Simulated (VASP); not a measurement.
# InP3 (P4/mmm) in VASP: single point with PBE

Aim: the single point of InP3 with PBE.

Everything below comes from runs of VASP 6.6.1. Logs are shortened: lines on timing, memory, paths and dates and some standing lists are left out, and cuts for length are marked.

## Step 1: The cell of the first run

Symmetry: P4/mmm, No. 123, tetragonal system. The conventional cell has a = 4.053 Å, b = 4.053 Å, c = 6.119 Å, α = 90.00°, β = 90.00°, γ = 90.00°. Within 4.0 Å of In (site symmetry 4/mmm) lie 10 P at 3.06 to 3.67 Å. Within 2.7 Å of P (site symmetry mmm) lie 2 P at 2.03 Å. Within 2.7 Å of P (site symmetry 4/mmm) lie 4 P at 2.03 Å.

## Step 2: Single point, PBE

File INCAR:

```
SYSTEM = InP3
PREC = Accurate
ENCUT = 520
EDIFF = 1E-7
ISMEAR = 0
SIGMA = 0.1
LREAL = .False.
LASPH = .True.
NELM = 60
ALGO = Normal
ISIF = 2
LWAVE = .False.
LCHARG = .True.
GGA = PE
LELF = .True.
LVHAR = .True.
NBANDS = 22
```

File KPOINTS:

```
Automatic mesh
0
Gamma
  4 4 4
  0 0 0
```

File POSCAR:

```
InP3
1.0
    4.0533934700      0.0000000000      0.0000000000
    0.0000000000      4.0533934700      0.0000000000
    0.0000000000      0.0000000000      6.1194569400
In P
1 3
Direct
    0.0000000000      0.0000000000      0.5000000000
    0.5000000000      0.0000000000      0.0000000000
    0.0000000000      0.5000000000      0.0000000000
    0.0000000000      0.0000000000      0.0000000000
```

Potentials or basis: VASP PAW PBE potentials, release 64 (In_d, P).

Command:

```console
cat potpaw_PBE.64/In_d/POTCAR potpaw_PBE.64/P/POTCAR > POTCAR
mpirun -np 1 vasp_std > vasp.out
```

OUTCAR:

```text
SYSTEM = InP3
   PREC = Accurate
   ENCUT = 520
   EDIFF = 1E-7
   ISMEAR = 0
   LREAL = .False.
   LASPH = .True.
   NELM = 60
   ISIF = 2
   GGA = PE

 ion  position               nearest neighbor table
   1  0.000  0.000  0.500-   4 3.06   4 3.06
   2  0.500  0.000  0.000-   4 2.03   4 2.03   3 2.87   3 2.87   3 2.87   3 2.87
   3  0.000  0.500  0.000-   4 2.03   4 2.03   2 2.87   2 2.87   2 2.87   2 2.87
   4  0.000  0.000  0.000-   2 2.03   3 2.03   3 2.03   2 2.03   1 3.06   1 3.06

  LATTYP: Found a simple tetragonal cell.
 ALAT       =     4.0533934700
 C/A-ratio  =     1.5097120438

  Lattice vectors:

 A1 = (   4.0533934700,   0.0000000000,   0.0000000000)
 A2 = (   0.0000000000,   4.0533934700,   0.0000000000)
 A3 = (   0.0000000000,   0.0000000000,   6.1194569400)

Analysis of symmetry for initial positions (statically):
=====================================================================
 Subroutine PRICEL returns:
 Original cell was already a primitive cell.

 Routine SETGRP: Setting up the symmetry group for a
 simple tetragonal supercell.

 Subroutine GETGRP returns: Found 16 space group operations
 (whereof 16 operations were pure point group operations)
 out of a pool of 16 trial point group operations.

The static configuration has the point symmetry D_4h.

Analysis of symmetry for dynamics (positions and initial velocities):
=====================================================================
 Subroutine PRICEL returns:
 Original cell was already a primitive cell.

 Routine SETGRP: Setting up the symmetry group for a
 simple tetragonal supercell.

 Subroutine GETGRP returns: Found 16 space group operations
 (whereof 16 operations were pure point group operations)
 out of a pool of 16 trial point group operations.

The dynamic configuration has the point symmetry D_4h.

 Subroutine INISYM returns: Found 16 space group operations
 (whereof 16 operations are pure point group operations),
 and found     1 'primitive' translations

----------------------------------------------------------------------------------------

                                     Primitive cell

  volume of cell :     100.5427

  direct lattice vectors                    reciprocal lattice vectors
     4.053393470  0.000000000  0.000000000     0.246706866  0.000000000  0.000000000
     0.000000000  4.053393470  0.000000000     0.000000000  0.246706866  0.000000000
     0.000000000  0.000000000  6.119456940     0.000000000  0.000000000  0.163413193

  length of vectors
     4.053393470  4.053393470  6.119456940     0.246706866  0.246706866  0.163413193

  position of ions in fractional coordinates (direct lattice)
     0.000000000  0.000000000  0.500000000
     0.500000000  0.000000000  0.000000000
     0.000000000  0.500000000  0.000000000
     0.000000000  0.000000000  0.000000000

  ion indices of the primitive-cell ions
   primitive index   ion index
                 1           1
                 2           2
                 3           3
                 4           4

----------------------------------------------------------------------------------------

 KPOINTS: Automatic mesh

Automatic generation of k-mesh.
 Grid dimensions read from file:
 generate k-points for:    4    4    4

 Generating k-lattice:

  Cartesian coordinates                     Fractional coordinates (reciprocal lattice)
     0.061676717  0.000000000  0.000000000     0.250000000  0.000000000  0.000000000
     0.000000000  0.061676717  0.000000000     0.000000000  0.250000000  0.000000000
     0.000000000  0.000000000  0.040853298     0.000000000  0.000000000  0.250000000

  Length of vectors
     0.061676717  0.061676717  0.040853298

  Shift w.r.t. Gamma in fractional coordinates (k-lattice)
     0.000000000  0.000000000  0.000000000

 Subroutine IBZKPT returns following result:
 ===========================================

 Found     18 irreducible k-points:

 Following reciprocal coordinates:
            Coordinates               Weight
  0.000000  0.000000  0.000000      1.000000
  0.250000  0.000000  0.000000      4.000000
  0.500000  0.000000  0.000000      2.000000
  0.250000  0.250000  0.000000      4.000000
  0.500000  0.250000  0.000000      4.000000
  0.500000  0.500000  0.000000      1.000000
[... 10 lines left out ...]
  0.500000  0.250000  0.500000      4.000000
  0.500000  0.500000  0.500000      1.000000
   k-points           NKPTS =     18   k-points in BZ     NKDIM =     18   number of bands    NBANDS=     22
   number of dos      NEDOS =    301   number of ions     NIONS =      4
   total plane-waves  NPLWV =  43200
   dimension x,y,z NGX =    30 NGY =   30 NGZ =   48
   dimension x,y,z NGXF=    60 NGYF=   60 NGZF=   96
   ions per type =               1   3
   NGX,Y,Z   is equivalent  to a cutoff of  12.30, 12.30, 13.04 a.u.
   NGXF,Y,Z  is equivalent  to a cutoff of  24.61, 24.61, 26.08 a.u.
 SYSTEM =  InP3
   PREC   = accura    normal or accurate (medium, high low for compatibility)
   ISTART =      0    job   : 0-new  1-cont  2-samecut
   ICHARG =      2    charge: 1-file 2-atom 10-const
   ISPIN  =      1    spin polarized calculation?
   LNONCOLLINEAR =      F non collinear calculations
   LSORBIT =      F    spin-orbit coupling
   LASPH  =      T    aspherical Exc in radial PAW
   ENCUT  =  520.0 eV  38.22 Ry    6.18 a.u.   7.54  7.54 11.38*2*pi/ulx,y,z
   NELM   =     60;   NELMIN=  2; NELMDL= -5     # of ELM steps
   EDIFF  = 0.1E-06   stopping-criterion for ELM
   LREAL  =      F    real-space projection
   EDIFFG = 0.1E-05   stopping-criterion for IOM
   NSW    =      0    number of steps for IOM
   IBRION =     -1    ionic relax: 0-MD 1-quasi-New 2-CG
   NFREE  =      0    steps in history (QN), initial steepest desc. (CG)
   ISIF   =      2    stress and relaxation
   ISYM   =      2    0-nonsym 1-usesym 2-fastsym
   POTIM  = 0.5000    time-step for ionic-motion
   TEBEG  =    0.0;   TEEND  =   0.0 temperature during run
   PSTRESS=    0.0 pullay stress
   NELECT =      28.0000    total number of electrons
   NUPDOWN=      -1.0000    fix difference up-down
   EMIN   =  10.00;   EMAX   =-10.00  energy-range for DOS
   EFERMI =   0.00;   METHOD = LEGACY
   ISMEAR =     0;   SIGMA  =   0.10  broadening in eV -4-tet -1-fermi 0-gaus
   EFERMI_NEDOS =   21; number of points for ismear=-14 and -15
   IALGO  =     38    algorithm
   IMIX   =      4    mixing-type and parameters
     AMIX     =   0.40;   BMIX     =  1.00
     AMIX_MAG =   1.60;   BMIX_MAG =  1.00
  volume/ion in A,a.u.               =      25.14       169.62
  Fermi-wavevector in a.u.,A,eV,Ry     =   1.069081  2.020271 15.550570  1.142935
  Thomas-Fermi vector in A             =   2.204749
   LORBIT       =      0    0 simple, 1 ext, 2 COOP (PROOUT), +10 PAW based schemes
   GGA     = PE    functional components
   LHFCALC =     F    Hartree Fock is set to
   AEXX    =    0.0000 exact exchange contribution
   IVDW    =     0    specifies the selected vdW correction
   LEPSILON=     F    determine dielectric tensor
   LRPA    =     F    only Hartree local field effects (RPA)
 non-spin polarized calculation
 Gauss-broadening in eV      SIGMA  =   0.10
  energy-cutoff  :      520.00
  volume of cell :      100.54
 maximum number of plane-waves:      2724
   NGX = 15   NGY = 15   NGZ = 23

 number of electron      27.9999994 magnetization

 Free energy of the ion-electron system (eV)
  ---------------------------------------------------
  ext. energy  EPLUGINS =         0.00000000
  ---------------------------------------------------
  free energy    TOTEN  =       -14.60460382 eV

  energy without entropy =      -14.59784658  energy(sigma->0) =      -14.60122520

 E-fermi :   4.6201     XC(G=0):  -8.8192

 val. band max:        4.4901443583   @ k =   0.2500   0.2500   0.2500
 cond. band min:       4.6272369972   @ k =   0.5000   0.2500   0.0000
 fundamental gap:      0.1370926389
 Fermi energy:         4.6201354570

 k-point     1 :       0.0000    0.0000    0.0000
  band No.  band energies     occupation
      1     -11.4041      2.00000
      2      -9.9299      2.00000
      3      -9.8705      2.00000
      4      -9.8498      2.00000
      5      -9.8498      2.00000
      6      -9.8390      2.00000
[... 14 lines left out ...]
     21       9.2773      0.00000
     22       9.3213      0.00000

 k-point     2 :       0.2500    0.0000    0.0000
  band No.  band energies     occupation
      1     -11.0221      2.00000
      2      -9.9119      2.00000
      3      -9.8778      2.00000
      4      -9.8597      2.00000
      5      -9.8491      2.00000
      6      -9.8121      2.00000
[... 14 lines left out ...]
     21      11.7275      0.00000
     22      11.8209      0.00000

 k-point     3 :       0.5000    0.0000    0.0000
  band No.  band energies     occupation
      1     -10.4770      2.00000
      2      -9.8965      2.00000
      3      -9.8852      2.00000
      4      -9.8695      2.00000
      5      -9.8483      2.00000
      6      -9.7216      2.00000
[... 14 lines left out ...]
     21      10.3122      0.00000
     22      12.3689      0.00000

 k-point     4 :       0.2500    0.2500    0.0000
  band No.  band energies     occupation
      1     -10.6397      2.00000
      2      -9.8896      2.00000
      3      -9.8861      2.00000
      4      -9.8590      2.00000
      5      -9.8586      2.00000
      6      -9.7727      2.00000
[... 14 lines left out ...]
     21      11.5033      0.00000
     22      12.1458      0.00000

 k-point     5 :       0.5000    0.2500    0.0000
  band No.  band energies     occupation
      1     -10.1620      2.00000
      2      -9.8943      2.00000
      3      -9.8704      2.00000
      4      -9.8684      2.00000
      5      -9.8579      2.00000
      6      -9.5664      2.00000
[... 14 lines left out ...]
     21      10.6824      0.00000
     22      11.1179      0.00000

 k-point     6 :       0.5000    0.5000    0.0000
  band No.  band energies     occupation
      1      -9.9668      2.00000
      2      -9.9034      2.00000
      3      -9.8674      2.00000
      4      -9.8674      2.00000
      5      -9.8476      2.00000
      6      -8.8744      2.00000
[... 14 lines left out ...]
     21       9.4764      0.00000
     22      10.9600      0.00000

 k-point     7 :       0.0000    0.0000    0.2500
  band No.  band energies     occupation
      1     -11.3790      2.00000
      2      -9.9297      2.00000
      3      -9.8704      2.00000
      4      -9.8685      2.00000
      5      -9.8506      2.00000
      6      -9.8506      2.00000
[... 174 lines left out ...]
      6      -9.8505      2.00000
[... 14 lines left out ...]
     21      11.7981      0.00000
     22      11.9629      0.00000

 k-point    15 :       0.5000    0.0000    0.5000
  band No.  band energies     occupation
      1     -10.3341      2.00000
      2      -9.9082      2.00000
      3      -9.8851      2.00000
      4      -9.8799      2.00000
      5      -9.8657      2.00000
      6      -9.8497      2.00000
[... 14 lines left out ...]
     21      10.9429      0.00000
     22      12.3498      0.00000

 k-point    16 :       0.2500    0.2500    0.5000
  band No.  band energies     occupation
      1     -10.5418      2.00000
      2      -9.8893      2.00000
      3      -9.8862      2.00000
      4      -9.8843      2.00000
      5      -9.8627      2.00000
      6      -9.8551      2.00000
[... 14 lines left out ...]
     21      11.4070      0.00000
     22      11.5153      0.00000

 k-point    17 :       0.5000    0.2500    0.5000
  band No.  band energies     occupation
      1      -9.9150      2.00000
      2      -9.8942      2.00000
      3      -9.8843      2.00000
      4      -9.8777      2.00000
      5      -9.8616      2.00000
      6      -9.8095      2.00000
[... 14 lines left out ...]
     21       9.4252      0.00000
     22      11.3440      0.00000

 k-point    18 :       0.5000    0.5000    0.5000
  band No.  band energies     occupation
      1      -9.9033      2.00000
      2      -9.8756      2.00000
      3      -9.8756      2.00000
      4      -9.8702      2.00000
      5      -9.8476      2.00000
      6      -8.9901      2.00000
[... 14 lines left out ...]
     21       9.1626      0.00000
     22      12.0140      0.00000

------------------------ aborting loop because EDIFF is reached ----------------------------------------

  FORCE on cell =-STRESS in cart. coord.  units (eV):
  Direction    XX          YY          ZZ          XY          YZ          ZX
  --------------------------------------------------------------------------------------
  -------------------------------------------------------------------------------------
  Total       12.8954190     12.8954190     -2.2941062      0.0000000     -0.0000000      0.0000000
  in kB      205.4923367    205.4923367    -36.5572643      0.0000000     -0.0000000      0.0000000
  external PRESSURE =     124.8091364 kB  Pullay stress =       0.0000000 kB

 VOLUME and BASIS-vectors are now :
 -----------------------------------------------------------------------------
  energy-cutoff  :      520.00
  volume of cell :      100.54
      direct lattice vectors                 reciprocal lattice vectors
     4.053393470  0.000000000  0.000000000     0.246706866  0.000000000  0.000000000
     0.000000000  4.053393470  0.000000000     0.000000000  0.246706866  0.000000000
     0.000000000  0.000000000  6.119456940     0.000000000  0.000000000  0.163413193

 POSITION                                       TOTAL-FORCE (eV/Angst)
 -----------------------------------------------------------------------------------
      0.00000      0.00000      3.05973         0.000000      0.000000      0.000000
      2.02670      0.00000      0.00000         0.000000      0.000000      0.000000
      0.00000      2.02670      0.00000         0.000000      0.000000      0.000000
      0.00000      0.00000      0.00000         0.000000      0.000000      0.000000
 -----------------------------------------------------------------------------------
    total drift:                               -0.000000     -0.000000      0.000000

  FREE ENERGIE OF THE ION-ELECTRON SYSTEM (eV)
  ---------------------------------------------------
  free  energy   TOTEN  =       -14.6046038231 eV

  energy  without entropy=      -14.5978465756  energy(sigma->0) =      -14.60122520
```

It took 87 s on 1 thread of AMD EPYC 7R13, shared host; peak memory 0.17 GiB.

Results:

```
Free energy            : -14.6046 eV
Pressure               : 12.5 GPa
Band gap on the k mesh : zero (band 14 reaches 5.93 eV, above the bottom of band 15 at 4.29 eV)
```

Stress tensor (GPa, compression positive):
```
20.55  0.00  0.00
 0.00 20.55  0.00
 0.00  0.00 -3.66
```

Caveat: the k points lie up to 0.39 Å⁻¹ apart; spin-orbit coupling is left out, which moves the levels of the heavy elements.
